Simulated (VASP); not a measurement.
# SiGe in VASP: notebook, part 4 of 4

VASP 6.6.1. The steps go on from the part before.

**6. Single point, LDA**

This run uses another cell than the first one.

INCAR

```
SYSTEM = SiGe
PREC = Accurate
ENCUT = 410
EDIFF = 1E-6
ISMEAR = 0
SIGMA = 0.1
LREAL = .False.
LASPH = .True.
NELM = 120
ALGO = Normal
ISIF = 2
LWAVE = .False.
LCHARG = .False.
LDIPOL = .True.
IDIPOL = 3
DIPOL = 0.5 0.5 0.500
GGA = CA
NBANDS = 16
GGA_COMPAT = .False.
NELMDL = -8
```

KPOINTS

```
Automatic mesh
0
Gamma
  12 12 1
  0 0 0
```

POSCAR

```
SiGe
1.0
    3.9310000000      0.0000000000      0.0000000000
   -1.9655000000      3.4043458623      0.0000000000
    0.0000000000      0.0000000000     28.0000000000
Si Ge
1 1
Direct
    0.3333333333      0.6666666667      0.5178571429
    0.6666666667      0.3333333333      0.4821428571
```

Potentials or basis: VASP PAW LDA potentials, release 64 (Si, Ge_d).

The run is started by

```sh
$ cat potpaw_LDA.64/Si/POTCAR potpaw_LDA.64/Ge_d/POTCAR > POTCAR
$ mpirun -np 1 vasp_std > vasp.out
```

OUTCAR:

```text
SYSTEM = SiGe
   PREC = Accurate
   ENCUT = 410
   EDIFF = 1E-6
   ISMEAR = 0
   LREAL = .False.
   LASPH = .True.
   NELM = 120
   ISIF = 2
   GGA = CA
   NELMDL = -8

 ion  position               nearest neighbor table
   1  0.333  0.667  0.518-   2 2.48   2 2.48   2 2.48
   2  0.667  0.333  0.482-   1 2.48   1 2.48   1 2.48

  LATTYP: Found a hexagonal cell.
 ALAT       =     3.9310000000
 C/A-ratio  =     7.1228694989

  Lattice vectors:

 A1 = (   3.9310000000,   0.0000000000,   0.0000000000)
 A2 = (  -1.9655000000,   3.4043458623,   0.0000000000)
 A3 = (   0.0000000000,   0.0000000000,  28.0000000000)

Analysis of symmetry for initial positions (statically):
=====================================================================
 Subroutine PRICEL returns:
 Original cell was already a primitive cell.

 Routine SETGRP: Setting up the symmetry group for a
 hexagonal supercell.

 Subroutine GETGRP returns: Found  6 space group operations
 (whereof  6 operations were pure point group operations)
 out of a pool of 24 trial point group operations.

The static configuration has the point symmetry C_3v.

Analysis of symmetry for dynamics (positions and initial velocities):
=====================================================================
 Subroutine PRICEL returns:
 Original cell was already a primitive cell.

 Routine SETGRP: Setting up the symmetry group for a
 hexagonal supercell.

 Subroutine GETGRP returns: Found  6 space group operations
 (whereof  6 operations were pure point group operations)
 out of a pool of 24 trial point group operations.

The dynamic configuration has the point symmetry C_3v.

 Subroutine INISYM returns: Found  6 space group operations
 (whereof  6 operations are pure point group operations),
 and found     1 'primitive' translations

----------------------------------------------------------------------------------------

                                     Primitive cell

  volume of cell :     374.7095

  direct lattice vectors                    reciprocal lattice vectors
     3.931000000  0.000000000  0.000000000     0.254388196  0.146871094  0.000000000
    -1.965500000  3.404345862  0.000000000     0.000000000  0.293742187  0.000000000
     0.000000000  0.000000000 28.000000000     0.000000000  0.000000000  0.035714286

  length of vectors
     3.931000000  3.931000000 28.000000000     0.293742187  0.293742187  0.035714286

  position of ions in fractional coordinates (direct lattice)
     0.333333333  0.666666667  0.517857143
     0.666666667  0.333333333  0.482142857

  ion indices of the primitive-cell ions
   primitive index   ion index
                 1           1
                 2           2

----------------------------------------------------------------------------------------

 KPOINTS: Automatic mesh

Automatic generation of k-mesh.
 Grid dimensions read from file:
 generate k-points for:   12   12    1

 Generating k-lattice:

  Cartesian coordinates                     Fractional coordinates (reciprocal lattice)
     0.021199016  0.012239258  0.000000000     0.083333333  0.000000000  0.000000000
     0.000000000  0.024478516  0.000000000     0.000000000  0.083333333  0.000000000
     0.000000000  0.000000000  0.035714286     0.000000000  0.000000000  1.000000000

  Length of vectors
     0.024478516  0.024478516  0.035714286

  Shift w.r.t. Gamma in fractional coordinates (k-lattice)
     0.000000000  0.000000000  0.000000000

 Subroutine IBZKPT returns following result:
 ===========================================

 Found     19 irreducible k-points:

 Following reciprocal coordinates:
            Coordinates               Weight
  0.000000  0.000000  0.000000      1.000000
  0.083333  0.000000  0.000000      6.000000
  0.166667  0.000000  0.000000      6.000000
  0.250000  0.000000  0.000000      6.000000
  0.333333 -0.000000  0.000000      6.000000
  0.416667  0.000000  0.000000      6.000000
[... 11 lines left out ...]
  0.333333  0.250000  0.000000     12.000000
  0.333333  0.333333  0.000000      2.000000
   k-points           NKPTS =     19   k-points in BZ     NKDIM =     19   number of bands    NBANDS=     16
   number of dos      NEDOS =    301   number of ions     NIONS =      2
   total plane-waves  NPLWV = 150528
   dimension x,y,z NGX =    28 NGY =   28 NGZ =  192
   dimension x,y,z NGXF=    56 NGYF=   56 NGZF=  384
   ions per type =               1   1
   NGX,Y,Z   is equivalent  to a cutoff of  11.84, 11.84, 11.40 a.u.
   NGXF,Y,Z  is equivalent  to a cutoff of  23.68, 23.68, 22.80 a.u.
 SYSTEM =  SiGe
   PREC   = accura    normal or accurate (medium, high low for compatibility)
   ISTART =      0    job   : 0-new  1-cont  2-samecut
   ICHARG =      2    charge: 1-file 2-atom 10-const
   ISPIN  =      1    spin polarized calculation?
   LNONCOLLINEAR =      F non collinear calculations
   LSORBIT =      F    spin-orbit coupling
   LASPH  =      T    aspherical Exc in radial PAW
   ENCUT  =  410.0 eV  30.13 Ry    5.49 a.u.   6.49  6.49 46.23*2*pi/ulx,y,z
   NELM   =    120;   NELMIN=  2; NELMDL= -8     # of ELM steps
   EDIFF  = 0.1E-05   stopping-criterion for ELM
   LREAL  =      F    real-space projection
   EDIFFG = 0.1E-04   stopping-criterion for IOM
   NSW    =      0    number of steps for IOM
   IBRION =     -1    ionic relax: 0-MD 1-quasi-New 2-CG
   NFREE  =      0    steps in history (QN), initial steepest desc. (CG)
   ISIF   =      2    stress and relaxation
   ISYM   =      2    0-nonsym 1-usesym 2-fastsym
   POTIM  = 0.5000    time-step for ionic-motion
   TEBEG  =    0.0;   TEEND  =   0.0 temperature during run
   PSTRESS=    0.0 pullay stress
   NELECT =      18.0000    total number of electrons
   NUPDOWN=      -1.0000    fix difference up-down
   EMIN   =  10.00;   EMAX   =-10.00  energy-range for DOS
   EFERMI =   0.00;   METHOD = LEGACY
   ISMEAR =     0;   SIGMA  =   0.10  broadening in eV -4-tet -1-fermi 0-gaus
   EFERMI_NEDOS =   21; number of points for ismear=-14 and -15
   IALGO  =     38    algorithm
   IMIX   =      4    mixing-type and parameters
     AMIX     =   0.40;   BMIX     =  1.00
     AMIX_MAG =   1.60;   BMIX_MAG =  1.00
  volume/ion in A,a.u.               =     187.35      1264.33
  Fermi-wavevector in a.u.,A,eV,Ry     =   0.595115  1.124604  4.818661  0.354162
  Thomas-Fermi vector in A             =   1.644956
   LORBIT       =      0    0 simple, 1 ext, 2 COOP (PROOUT), +10 PAW based schemes
   GGA     = CA    functional components
   LHFCALC =     F    Hartree Fock is set to
   AEXX    =    0.0000 exact exchange contribution
   IVDW    =     0    specifies the selected vdW correction
   LEPSILON=     F    determine dielectric tensor
   LRPA    =     F    only Hartree local field effects (RPA)
 non-spin polarized calculation
 Gauss-broadening in eV      SIGMA  =   0.10
  energy-cutoff  :      410.00
  volume of cell :      374.71
 maximum number of plane-waves:      7149
 NGX is ok and might be reduce to    28
   NGX = 13   NGY = 13   NGZ = 93

 dipolmoment           0.000000      0.000000     -0.000770 electrons x Angstroem

 number of electron      17.9999986 magnetization

 dipolmoment           0.000000      0.000000      0.002446 electrons x Angstroem

 Free energy of the ion-electron system (eV)
  ---------------------------------------------------
  ext. energy  EPLUGINS =         0.00000000
  ---------------------------------------------------
  free energy    TOTEN  =        -9.30361855 eV

  energy without entropy =       -9.29623313  energy(sigma->0) =       -9.29992584

 E-fermi :  -3.4041     XC(G=0):  -1.7146

 val. band max:       -3.7421851873   @ k =   0.0833   0.0833   0.0000
 cond. band min:      -3.3864608179   @ k =   0.0833   0.0000   0.0000
 fundamental gap:      0.3557243695
 Fermi energy:        -3.4041258013

 k-point     1 :       0.0000    0.0000    0.0000
  band No.  band energies     occupation
      1     -27.7265      2.00000
      2     -27.7004      2.00000
      3     -27.7004      2.00000
      4     -27.6236      2.00000
      5     -27.6236      2.00000
      6     -13.9542      2.00000
[... 338 lines left out ...]
      3     -27.7022      2.00000
      4     -27.6209      2.00000
      5     -27.6183      2.00000
      6     -11.2822      2.00000
[... 8 lines left out ...]
     15       3.6603      0.00000
     16       4.0969      0.00000

------------------------ aborting loop because EDIFF is reached ----------------------------------------

 vacuum level on the upper side and lower side of the slab       (xc-potential included)         0.010        -0.023

  FORCE on cell =-STRESS in cart. coord.  units (eV):
  Direction    XX          YY          ZZ          XY          YZ          ZX
  --------------------------------------------------------------------------------------
  -------------------------------------------------------------------------------------
  Total       -2.2037483     -2.2037483     -1.9196529      0.0000000      0.0000000      0.0000000
  in kB       -9.4227534     -9.4227534     -8.2080226      0.0000000      0.0000000      0.0000000
  external PRESSURE =      -9.0178431 kB  Pullay stress =       0.0000000 kB

 VOLUME and BASIS-vectors are now :
 -----------------------------------------------------------------------------
  energy-cutoff  :      410.00
  volume of cell :      374.71
      direct lattice vectors                 reciprocal lattice vectors
     3.931000000  0.000000000  0.000000000     0.254388196  0.146871094  0.000000000
    -1.965500000  3.404345862  0.000000000     0.000000000  0.293742187  0.000000000
     0.000000000  0.000000000 28.000000000     0.000000000  0.000000000  0.035714286

 POSITION                                       TOTAL-FORCE (eV/Angst)
 -----------------------------------------------------------------------------------
     -0.00000      2.26956     14.50000         0.000000      0.000000     -1.861581
      1.96550      1.13478     13.50000        -0.000000     -0.000000      1.861581
 -----------------------------------------------------------------------------------
    total drift:                               -0.000001      0.000000      0.001188

  FREE ENERGIE OF THE ION-ELECTRON SYSTEM (eV)
  ---------------------------------------------------
  free  energy   TOTEN  =        -9.3036185510 eV

  energy  without entropy=       -9.2962331296  energy(sigma->0) =       -9.29992584

 vacuum level on the upper side and lower side of the slab         1.095         1.062
```

OSZICAR:

```text
N       E                     dE             d eps       ncg     rms          rms(c)
DAV:   1     0.755975066763E+02    0.75598E+02   -0.72986E+03   752   0.754E+02
DAV:   2    -0.198053018011E+01   -0.77578E+02   -0.75451E+02   752   0.174E+02
DAV:   3    -0.933734156089E+01   -0.73568E+01   -0.73360E+01   888   0.652E+01
[... 17 lines left out ...]
DAV:  21    -0.930357989189E+01   -0.19825E-04   -0.62053E-07   704   0.284E-03    0.116E-03
DAV:  22    -0.930360988745E+01   -0.29996E-04   -0.17694E-06   720   0.454E-03    0.857E-04
DAV:  23    -0.930361322765E+01   -0.33402E-05   -0.51626E-08   632   0.114E-03    0.691E-04
DAV:  24    -0.930361850551E+01   -0.52779E-05   -0.12545E-07   568   0.217E-03    0.371E-04
DAV:  25    -0.930361855097E+01   -0.45463E-07   -0.64873E-09   608   0.470E-04
   1 F= -.93036186E+01 E0= -.92999258E+01  d E =-.738542E-02
```

Run time: 3.6 min. Hardware: 1 thread of Intel Xeon (Emerald Rapids), shared host; peak memory 0.33 GiB.

What came out:

| Item | Value |
| --- | --- |
| Free energy | -9.3036 eV |
| Largest force | 1.862 eV/Å |
| Band gap on the k mesh | zero (bands 9 and 10 overlap by 0.54 eV) |

Forces in eV/Å, atoms in the order of the input:
```
Si   0.000  0.000 -1.862
Ge   0.000  0.000  1.862
```

Levels at points of the mesh, in eV from the Fermi level:
```tsv
k point	band 6	band 7	band 8	band 9	band 10	band 11	band 12	band 13
(0.00, 0.00, 0.00)	-10.55	-3.96	0.18	0.18	1.24	1.98	3.87	3.87
(0.50, 0.00, 0.00)	-8.51	-6.57	-1.51	-1.35	0.12	2.08	4.47	5.81
```

**7. The runs side by side**

```tsv
cell	gap on the mesh (eV)	largest force (eV/Å)
a = 3.731, b = 3.731, c = 28.000 Å, angles 90.0, 90.0, 120.0°, 2 atoms, atomic positions A	0.06	0.27
a = 3.681, b = 3.681, c = 28.000 Å, angles 90.0, 90.0, 120.0°, 2 atoms, atomic positions A	0.07	0.45
a = 3.731, b = 3.731, c = 28.000 Å, angles 90.0, 90.0, 120.0°, 2 atoms, atomic positions B	0.07	0.53
a = 3.931, b = 3.931, c = 28.000 Å, angles 90.0, 90.0, 120.0°, 2 atoms, atomic positions C	0.04	0.17
a = 3.931, b = 3.931, c = 28.000 Å, angles 90.0, 90.0, 120.0°, 2 atoms, atomic positions D	none	1.86
```

Alike in all rows: task single point; level LDA; potentials or basis VASP PAW LDA potentials, release 64 (Si, Ge_d); no spin polarisation; k mesh 12 × 12 × 1; cutoff (eV) 410; smearing gaussian 0.1 eV.

Caveats: semilocal functionals underestimate gaps, and a narrow one can read as zero (at least some runs).

Absolute energies hang on the potentials; compare differences alone.

The gap in the log of VASP goes by the Fermi energy; the results here count the filled bands.